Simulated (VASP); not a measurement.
# CdF2 in VASP: single point with PBE

Aim: the single point of CdF2 with PBE.

Program: VASP 6.6.1. These are calculated values, not measurements. Logs are shortened: lines on timing, memory, paths and dates and some standing lists are left out, and cuts for length are marked.

### Step 1. The cell of the first run

The cell holds a slab with vacuum, 3 atoms: a = 3.284 Å, b = 3.284 Å, c = 28.587 Å, α = 90.00°, β = 90.00°, γ = 120.00°.

### Step 2. Single point, PBE

Input file INCAR:

```
  PREC = Accurate
  ENCUT = 520
  EDIFF = 1E-6
  ISMEAR = 0
  SIGMA = 0.01
  LREAL = F
  LASPH = T
  NELM = 120
  ALGO = Normal
  ISIF = 2
  LWAVE = F
  LCHARG = F
  LDIPOL = T
  IDIPOL = 3
  DIPOL = 0.5 0.5 0.315
  GGA = PE
  NBANDS = 24
  GGA_COMPAT = F
  NELMDL = -8
```

Input file KPOINTS:

```
Automatic mesh
0
Gamma
  12 12 1
```

Input file POSCAR:

```
CdF2
1.0
    3.2841018827      0.0000000000      0.0000000000
   -1.6420509413      2.8441156590      0.0000000000
    0.0000000000      0.0000000000     28.5868290424
Cd F
1 2
Direct
    0.3333333333      0.6666666667      0.3148303013
    0.6666666667      0.3333333333      0.3580238679
    0.6666666667      0.3333333333      0.2716367347
```

Potentials or basis: VASP PAW PBE potentials, release 64 (Cd_sv_GW, F).

On the command line:

```bash
$ cat potpaw_PBE.64/Cd_sv_GW/POTCAR potpaw_PBE.64/F/POTCAR > POTCAR
$ mpirun -np 1 vasp_std > vasp.out
```

OUTCAR:

```text
PREC = Accurate
   ENCUT = 520
   EDIFF = 1E-6
   ISMEAR = 0
   LREAL = F
   LASPH = T
   NELM = 120
   ISIF = 2
   GGA = PE
   NELMDL = -8

 ion  position               nearest neighbor table
   1  0.333  0.667  0.315-   3 2.26   2 2.26   3 2.26   2 2.26   3 2.26   2 2.26
   2  0.667  0.333  0.358-   1 2.26   1 2.26   1 2.26
   3  0.667  0.333  0.272-   1 2.26   1 2.26   1 2.26

  LATTYP: Found a hexagonal cell.
 ALAT       =     3.2841018827
 C/A-ratio  =     8.7046108993

  Lattice vectors:

 A1 = (   3.2841018827,   0.0000000000,   0.0000000000)
 A2 = (  -1.6420509413,   2.8441156590,   0.0000000000)
 A3 = (   0.0000000000,   0.0000000000,  28.5868290424)

Analysis of symmetry for initial positions (statically):
=====================================================================
 Subroutine PRICEL returns:
 Original cell was already a primitive cell.

 Routine SETGRP: Setting up the symmetry group for a
 hexagonal supercell.

 Subroutine GETGRP returns: Found 12 space group operations
 (whereof  6 operations were pure point group operations)
 out of a pool of 24 trial point group operations.

The static configuration has the point symmetry C_3v.
 The point group associated with its full space group is D_3h.

Analysis of symmetry for dynamics (positions and initial velocities):
=====================================================================
 Subroutine PRICEL returns:
 Original cell was already a primitive cell.

 Routine SETGRP: Setting up the symmetry group for a
 hexagonal supercell.

 Subroutine GETGRP returns: Found 12 space group operations
 (whereof  6 operations were pure point group operations)
 out of a pool of 24 trial point group operations.

The dynamic configuration has the point symmetry C_3v.
 The point group associated with its full space group is D_3h.

 Subroutine INISYM returns: Found 12 space group operations
 (whereof  6 operations are pure point group operations),
 and found     1 'primitive' translations

----------------------------------------------------------------------------------------

                                     Primitive cell

  volume of cell :     267.0114

  direct lattice vectors                    reciprocal lattice vectors
     3.284101883  0.000000000  0.000000000     0.304497252  0.175801571  0.000000000
    -1.642050941  2.844115659  0.000000000     0.000000000  0.351603141  0.000000000
     0.000000000  0.000000000 28.586829042     0.000000000  0.000000000  0.034981145

  length of vectors
     3.284101883  3.284101883 28.586829042     0.351603141  0.351603141  0.034981145

  position of ions in fractional coordinates (direct lattice)
     0.333333333  0.666666667  0.314830301
     0.666666667  0.333333333  0.358023868
     0.666666667  0.333333333  0.271636735

  ion indices of the primitive-cell ions
   primitive index   ion index
                 1           1
                 2           2
                 3           3

----------------------------------------------------------------------------------------

 KPOINTS: Automatic mesh

Automatic generation of k-mesh.
 Grid dimensions read from file:
 generate k-points for:   12   12    1

 Generating k-lattice:

  Cartesian coordinates                     Fractional coordinates (reciprocal lattice)
     0.025374771  0.014650131  0.000000000     0.083333333  0.000000000  0.000000000
     0.000000000  0.029300262  0.000000000     0.000000000  0.083333333  0.000000000
     0.000000000  0.000000000  0.034981145     0.000000000  0.000000000  1.000000000

  Length of vectors
     0.029300262  0.029300262  0.034981145

  Shift w.r.t. Gamma in fractional coordinates (k-lattice)
     0.000000000  0.000000000  0.000000000

 Subroutine IBZKPT returns following result:
 ===========================================

 Found     19 irreducible k-points:

 Following reciprocal coordinates:
            Coordinates               Weight
  0.000000  0.000000  0.000000      1.000000
  0.083333  0.000000  0.000000      6.000000
  0.166667  0.000000  0.000000      6.000000
  0.250000  0.000000  0.000000      6.000000
  0.333333  0.000000  0.000000      6.000000
  0.416667 -0.000000  0.000000      6.000000
[... 11 lines left out ...]
  0.333333  0.250000  0.000000     12.000000
  0.333333  0.333333  0.000000      2.000000
   k-points           NKPTS =     19   k-points in BZ     NKDIM =     19   number of bands    NBANDS=     24
   number of dos      NEDOS =    301   number of ions     NIONS =      3
   total plane-waves  NPLWV = 124416
   dimension x,y,z NGX =    24 NGY =   24 NGZ =  216
   dimension x,y,z NGXF=    48 NGYF=   48 NGZF=  432
   ions per type =               1   2
   NGX,Y,Z   is equivalent  to a cutoff of  12.15, 12.15, 12.56 a.u.
   NGXF,Y,Z  is equivalent  to a cutoff of  24.30, 24.30, 25.12 a.u.
 SYSTEM =  unknown system
   PREC   = accura    normal or accurate (medium, high low for compatibility)
   ISTART =      0    job   : 0-new  1-cont  2-samecut
   ICHARG =      2    charge: 1-file 2-atom 10-const
   ISPIN  =      1    spin polarized calculation?
   LNONCOLLINEAR =      F non collinear calculations
   LSORBIT =      F    spin-orbit coupling
   LASPH  =      T    aspherical Exc in radial PAW
   ENCUT  =  520.0 eV  38.22 Ry    6.18 a.u.   6.11  6.11 53.15*2*pi/ulx,y,z
   NELM   =    120;   NELMIN=  2; NELMDL= -8     # of ELM steps
   EDIFF  = 0.1E-05   stopping-criterion for ELM
   LREAL  =      F    real-space projection
   EDIFFG = 0.1E-04   stopping-criterion for IOM
   NSW    =      0    number of steps for IOM
   IBRION =     -1    ionic relax: 0-MD 1-quasi-New 2-CG
   NFREE  =      0    steps in history (QN), initial steepest desc. (CG)
   ISIF   =      2    stress and relaxation
   ISYM   =      2    0-nonsym 1-usesym 2-fastsym
   POTIM  = 0.5000    time-step for ionic-motion
   TEBEG  =    0.0;   TEEND  =   0.0 temperature during run
   PSTRESS=    0.0 pullay stress
   NELECT =      34.0000    total number of electrons
   NUPDOWN=      -1.0000    fix difference up-down
   EMIN   =  10.00;   EMAX   =-10.00  energy-range for DOS
   EFERMI =   0.00;   METHOD = LEGACY
   ISMEAR =     0;   SIGMA  =   0.01  broadening in eV -4-tet -1-fermi 0-gaus
   EFERMI_NEDOS =   21; number of points for ismear=-14 and -15
   IALGO  =     38    algorithm
   IMIX   =      4    mixing-type and parameters
     AMIX     =   0.40;   BMIX     =  1.00
     AMIX_MAG =   1.60;   BMIX_MAG =  1.00
  volume/ion in A,a.u.               =      89.00       600.63
  Fermi-wavevector in a.u.,A,eV,Ry     =   0.823616  1.556408  9.229410  0.678343
  Thomas-Fermi vector in A             =   1.935157
   LORBIT       =      0    0 simple, 1 ext, 2 COOP (PROOUT), +10 PAW based schemes
   GGA     = PE    functional components
   LHFCALC =     F    Hartree Fock is set to
   AEXX    =    0.0000 exact exchange contribution
   IVDW    =     0    specifies the selected vdW correction
   LEPSILON=     F    determine dielectric tensor
   LRPA    =     F    only Hartree local field effects (RPA)
 non-spin polarized calculation
 Gauss-broadening in eV      SIGMA  =   0.01
  energy-cutoff  :      520.00
  volume of cell :      267.01
 maximum number of plane-waves:      7242
   NGX = 13   NGY = 13   NGZ =107

 dipolmoment           0.000000      0.000000      0.000000 electrons x Angstroem

 number of electron      34.0000018 magnetization

 dipolmoment           0.000000      0.000000     -0.000000 electrons x Angstroem

 Free energy of the ion-electron system (eV)
  ---------------------------------------------------
  ext. energy  EPLUGINS =         0.00000000
  ---------------------------------------------------
  free energy    TOTEN  =       -10.18824850 eV

  energy without entropy =      -10.18824850  energy(sigma->0) =      -10.18824850

 E-fermi :  -8.0475     XC(G=0):  -1.9502

 val. band max:       -8.1862396480   @ k =   0.4167   0.1667   0.0000
 cond. band min:      -5.1269215331   @ k =   0.0000   0.0000   0.0000
 fundamental gap:      3.0593181148
 Fermi energy:        -8.0474987489

 k-point     1 :       0.0000    0.0000    0.0000
  band No.  band energies     occupation
      1    -107.0030      2.00000
      2     -68.1276      2.00000
      3     -68.1276      2.00000
      4     -68.0454      2.00000
      5     -28.4438      2.00000
      6     -27.9276      2.00000
[... 16 lines left out ...]
     23       2.2455      0.00000
     24       2.3392      0.00000

 k-point     2 :       0.0833    0.0000    0.0000
  band No.  band energies     occupation
      1    -107.0031      2.00000
      2     -68.1291      2.00000
      3     -68.1282      2.00000
      4     -68.0452      2.00000
      5     -28.4314      2.00000
      6     -27.9240      2.00000
[... 16 lines left out ...]
     23       2.3822      0.00000
     24       2.4628      0.00000

 k-point     3 :       0.1667    0.0000    0.0000
  band No.  band energies     occupation
      1    -107.0029      2.00000
      2     -68.1320      2.00000
      3     -68.1290      2.00000
      4     -68.0448      2.00000
      5     -28.3969      2.00000
      6     -27.9139      2.00000
[... 16 lines left out ...]
     23       2.7899      0.00000
     24       2.8326      0.00000

 k-point     4 :       0.2500    0.0000    0.0000
  band No.  band energies     occupation
      1    -107.0027      2.00000
      2     -68.1359      2.00000
      3     -68.1301      2.00000
      4     -68.0444      2.00000
      5     -28.3498      2.00000
      6     -27.9000      2.00000
[... 16 lines left out ...]
     23       3.4218      0.00000
     24       3.4575      0.00000

 k-point     5 :       0.3333    0.0000    0.0000
  band No.  band energies     occupation
      1    -107.0025      2.00000
      2     -68.1401      2.00000
      3     -68.1312      2.00000
      4     -68.0439      2.00000
      5     -28.3027      2.00000
      6     -27.8859      2.00000
[... 16 lines left out ...]
     23       3.7199      0.00000
     24       4.3548      0.00000

 k-point     6 :       0.4167   -0.0000    0.0000
  band No.  band energies     occupation
      1    -107.0024      2.00000
      2     -68.1430      2.00000
      3     -68.1318      2.00000
      4     -68.0435      2.00000
      5     -28.2681      2.00000
      6     -27.8755      2.00000
[... 16 lines left out ...]
     23       4.8287      0.00000
     24       5.3628      0.00000
[... 244 lines left out ...]
 k-point    16 :       0.4167    0.1667    0.0000
  band No.  band energies     occupation
      1    -107.0023      2.00000
      2     -68.1430      2.00000
      3     -68.1346      2.00000
      4     -68.0433      2.00000
      5     -28.2455      2.00000
      6     -27.8679      2.00000
[... 16 lines left out ...]
     23       5.5011      0.00000
     24       6.3240      0.00000

 k-point    17 :       0.2500    0.2500    0.0000
  band No.  band energies     occupation
      1    -107.0024      2.00000
      2     -68.1412      2.00000
      3     -68.1353      2.00000
      4     -68.0434      2.00000
      5     -28.2565      2.00000
      6     -27.8713      2.00000
[... 16 lines left out ...]
     23       5.0828      0.00000
     24       5.3928      0.00000

 k-point    18 :       0.3333    0.2500    0.0000
  band No.  band energies     occupation
      1    -107.0023      2.00000
      2     -68.1415      2.00000
      3     -68.1370      2.00000
      4     -68.0432      2.00000
      5     -28.2396      2.00000
      6     -27.8659      2.00000
[... 16 lines left out ...]
     23       5.7521      0.00000
     24       6.2897      0.00000

 k-point    19 :       0.3333    0.3333    0.0000
  band No.  band energies     occupation
      1    -107.0023      2.00000
      2     -68.1401      2.00000
      3     -68.1392      2.00000
      4     -68.0430      2.00000
      5     -28.2335      2.00000
      6     -27.8638      2.00000
[... 16 lines left out ...]
     23       6.5012      0.00000
     24       6.5758      0.00000

------------------------ aborting loop because EDIFF is reached ----------------------------------------

 vacuum level on the upper side and lower side of the slab       (xc-potential included)        -0.168        -0.168

  FORCE on cell =-STRESS in cart. coord.  units (eV):
  Direction    XX          YY          ZZ          XY          YZ          ZX
  --------------------------------------------------------------------------------------
  -------------------------------------------------------------------------------------
  Total        0.8122277      0.8122277      0.4865430      0.0000000      0.0000000      0.0000000
  in kB        4.8736971      4.8736971      2.9194562      0.0000000      0.0000000      0.0000000
  external PRESSURE =       4.2222835 kB  Pullay stress =       0.0000000 kB

 VOLUME and BASIS-vectors are now :
 -----------------------------------------------------------------------------
  energy-cutoff  :      520.00
  volume of cell :      267.01
      direct lattice vectors                 reciprocal lattice vectors
     3.284101883  0.000000000  0.000000000     0.304497252  0.175801571  0.000000000
    -1.642050941  2.844115659  0.000000000     0.000000000  0.351603141  0.000000000
     0.000000000  0.000000000 28.586829042     0.000000000  0.000000000  0.034981145

 POSITION                                       TOTAL-FORCE (eV/Angst)
 -----------------------------------------------------------------------------------
     -0.00000      1.89608      9.00000        -0.000000      0.000000      0.000000
      1.64205      0.94804     10.23477         0.000000     -0.000000      0.387655
      1.64205      0.94804      7.76523         0.000000     -0.000000     -0.387655
 -----------------------------------------------------------------------------------
    total drift:                                0.000000      0.000000     -0.000010

  FREE ENERGIE OF THE ION-ELECTRON SYSTEM (eV)
  ---------------------------------------------------
  free  energy   TOTEN  =       -10.1882485007 eV

  energy  without entropy=      -10.1882485007  energy(sigma->0) =      -10.18824850

 vacuum level on the upper side and lower side of the slab         1.375         1.375
```

Wall time 4.3 min (1 thread of AMD EPYC 7R43 (Zen 3), shared host); peak memory 0.4 GiB.

What came out:

| Quantity | Value |
| --- | --- |
| Free energy | -10.1882 eV |
| Largest force | 0.388 eV/Å |
| Band gap on the k mesh | 3.06 eV (least direct gap 3.50 eV) |

Forces in eV/Å, atoms in the order of the input:
```
Cd   0.000  0.000  0.000
F    0.000  0.000  0.388
F    0.000  0.000 -0.388
```

Levels at points of the mesh, in eV from the valence-band top:
```
           k point  band 15  band 16  band 17  band 18  band 19  band 20
(0.00, 0.00, 0.00)    -0.44    -0.44    -0.44     3.06     7.93     9.41
(0.50, 0.00, 0.00)    -1.36    -0.14    -0.01     7.53     8.14    12.12
```
